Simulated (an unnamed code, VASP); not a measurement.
Two plane-wave programs on Te2Mo

Contents of INCAR:

```
SYSTEM = Te2Mo
  ALGO = Normal
  DIPOL = 0.5 0.5 0.285
  EDIFF = 1E-7
  ENCUT = 520
  GGA = PE
  IDIPOL = 3
  ISIF = 2
  ISMEAR = -1
  LASPH = .True.
  LCHARG = .False.
  LDIPOL = .True.
  LREAL = .False.
  LWAVE = .False.
  NBANDS = 20
  NELM = 60
  PREC = Accurate
  SIGMA = 0.02
```

Contents of KPOINTS:

```
k-points
0
Gamma
  12 12 1
  0 0 0
```

The input POSCAR:

```
Te2Mo
1.0
    3.5613611594      0.0000000000      0.0000000000
   -1.7806805797      3.0842292361      0.0000000000
    0.0000000000      0.0000000000     31.5341825584
Mo Te
1 2
Direct
    0.3333333333      0.6666666667      0.2854045759
    0.6666666667      0.3333333333      0.3421377291
    0.6666666667      0.3333333333      0.2286714228
```

Input for the unnamed code:

```yaml
crystal:
  lattice:
    - [3.5613611594, 0.0, 0.0]
    - [-1.7806805797, 3.0842292361, 0.0]
    - [0.0, 0.0, 31.5341825584]
  atoms:
    - { symbol: Mo, position: [0.3333333333, 0.6666666667, 0.2854045759] }
    - { symbol: Te, position: [0.6666666667, 0.3333333333, 0.3421377291] }
    - { symbol: Te, position: [0.6666666667, 0.3333333333, 0.2286714228] }
  periodic: [true, true, false]
kpoints:
  mp_grid: { grid: [12, 12, 1] }
  band_path:
    path: [[0.0, 0.0, 0.0], [0.5, 0.0, 0.0], [0.3333333333, 0.3333333333, 0.0]]
    npoints: 1
hamiltonian:
  xc: pbe
scf:
  occupations: { method: fermi_dirac, width: 0.02 }
  n_extra_bands: 4
output:
  forces: true
  stress: true
  eigenvalues: true
```

Alike in both runs: task single point; functional PBE; k mesh 12 × 12 × 1; occupations fermi-dirac, width 0.02 eV; no spin polarisation.

|  | VASP | unnamed code |
| --- | --- | --- |
| version | VASP 6.6.1 | unnamed code |
| potentials or method | VASP PAW PBE potentials, release 64 (Mo_sv, Te) | plane waves, PAW |
| plane-wave cutoff (eV) | 520 | 420 |
| valence electrons in the cell | 26 | 46 |

VASP gave:

```
gap on the k mesh at the Fermi level (eV) : 1.05
rms of the force components (eV/Å)        : 0.113
```

Estimate the unnamed code's values.

gap on the k mesh at the Fermi level (eV): 1.05; rms of the force components (eV/Å): 0.106.

Atom by atom the forces differ by 0.007 eV/Å (rms over components). VASP's potentials hold 26 valence electrons a cell and the unnamed code's 46, so a difference there can come from the potentials and not from the codes.

Spin-orbit coupling is off throughout.

Run times:

- unnamed code: 9.2 s of wall time on 2 threads of an AMD EPYC 7R13 (Zen 3), started by `dft run input.yaml --threads 2 --pin off --max-ram 29491MiB --backend cpu --events-out ev --progress --plain --runs-dir out`.

Each time is that of a single run on a host shared with other jobs, which can slow it. A time includes anything else that the run computed. The unnamed code was a development build. These times show the scale of the cost.
